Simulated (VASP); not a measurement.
Input of a VASP 6.6.1 run:

The input INCAR:

```
SYSTEM = Zr3Se4
  PREC = Accurate
  ENCUT = 500
  EDIFF = 1E-6
  ISMEAR = -1
  SIGMA = 0.02
  LREAL = .False.
  LASPH = .True.
  NELM = 120
  ALGO = Normal
  ISIF = 2
  LWAVE = .False.
  LCHARG = .True.
  GGA = CA
  LELF = .True.
  LVHAR = .True.
  NBANDS = 39
  GGA_COMPAT = .False.
```

KPOINTS

```
regular mesh
0
Gamma
  5 5 9
  0 0 0
```

Contents of POSCAR:

```
Zr3Se4
1.0
    3.9825440642     -5.4083666169      0.0000000000
    3.9825440642      5.4083666169      0.0000000000
    0.0000000000      0.0000000000      3.8023402463
Zr Se
3 4
Direct
    0.5000000000      0.0000000000      0.0000000000
    0.0000000000      0.0000000000      0.5000000000
    0.0000000000      0.5000000000      0.0000000000
    0.2575210000      0.2575210000      0.0000000000
    0.2641490000      0.7358510000      0.5000000000
    0.7424790000      0.7424790000      0.0000000000
    0.7358510000      0.2641490000      0.5000000000
```

Potentials or basis: VASP PAW LDA potentials, release 64 (Zr_sv, Se).

Run with:

```sh
$ cat potpaw_LDA.64/Zr_sv/POTCAR potpaw_LDA.64/Se/POTCAR > POTCAR
$ mpirun -np 1 vasp_std > vasp.out
```

Question: Predict the pressure.

Answer: -9.1 GPa.

Question: Predict the largest force.

Answer: 0.520 eV/Å.

Question: What does it give for the band gap on the k mesh?

Answer: Zero (bands 30 and 31 overlap by 0.96 eV).

Stress tensor (GPa, compression positive):
```
-9.30  0.00  0.00
 0.00 -9.67  0.00
 0.00  0.00 -8.47
```

Caveat: the cell stands under tension.

Time and hardware: the LDA single point behind this (7 atoms in its input) took 8 min of wall time on one MPI rank of virtual AMD Turin. The host was shared with other jobs.
